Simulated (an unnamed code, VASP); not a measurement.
## Si3B4: VASP beside the unnamed code

```
Si B
1.0
     4.75307    0.00000    0.00000
    -2.37653    4.11628    0.00000
     0.00000    0.00000    4.71832
Si B
3 4
Direct
  0.00000 0.50000 0.00000
  0.50000 0.00000 0.00000
  0.50000 0.50000 0.00000
  0.00000 0.00000 0.26033
  0.00000 0.00000 0.73967
  0.33333 0.66667 0.50000
  0.66667 0.33333 0.50000
```

Change from the starting cell: species swapped into the Zr4Al3 type (P6/mmm, No. 191).

Alike in both runs: task single point; functional PBE; k mesh 6 × 6 × 4; occupations gaussian, width 0.1 eV; no spin polarisation.

```csv
,VASP,unnamed code
version,VASP 6.6.1,unnamed code
potentials or method,"VASP PAW PBE potentials, release 64 (Si, B)","scalar-relativistic, plane waves, PAW"
plane-wave cutoff (eV),520,420
valence electrons in the cell,24,24
```

The unnamed code gave:

- gap on the k mesh at the Fermi level (eV): none
- pressure (GPa): -13.6
- traceless stress, the component that is largest in VASP (GPa): -20.15
- rms of the force components (eV/Å): 0.224

Task: Which values does VASP return?

Result: gap on the k mesh at the Fermi level (eV): none; pressure (GPa): -13.6; traceless stress, the component that is largest in VASP (GPa): -20.09; rms of the force components (eV/Å): 0.225.

Atom by atom the forces differ by 0.001 eV/Å (rms over components). A gap of «none» marks a metal or a gap that the smearing closes. With one functional, cell and mesh, what is left measures potentials, basis and numerics.

Time and hardware:

- unnamed code: 1.3 s of wall time on 1 thread of an Intel Xeon 6975P-C (Granite Rapids), started by `dft run input.yaml --threads 1 --pin off --max-ram 2048MiB --backend cpu --events-out ev --progress --plain --runs-dir out`.

Each run was timed once on a host shared with other jobs, which can slow it. A time includes anything else that the run computed. The unnamed code was a development build.
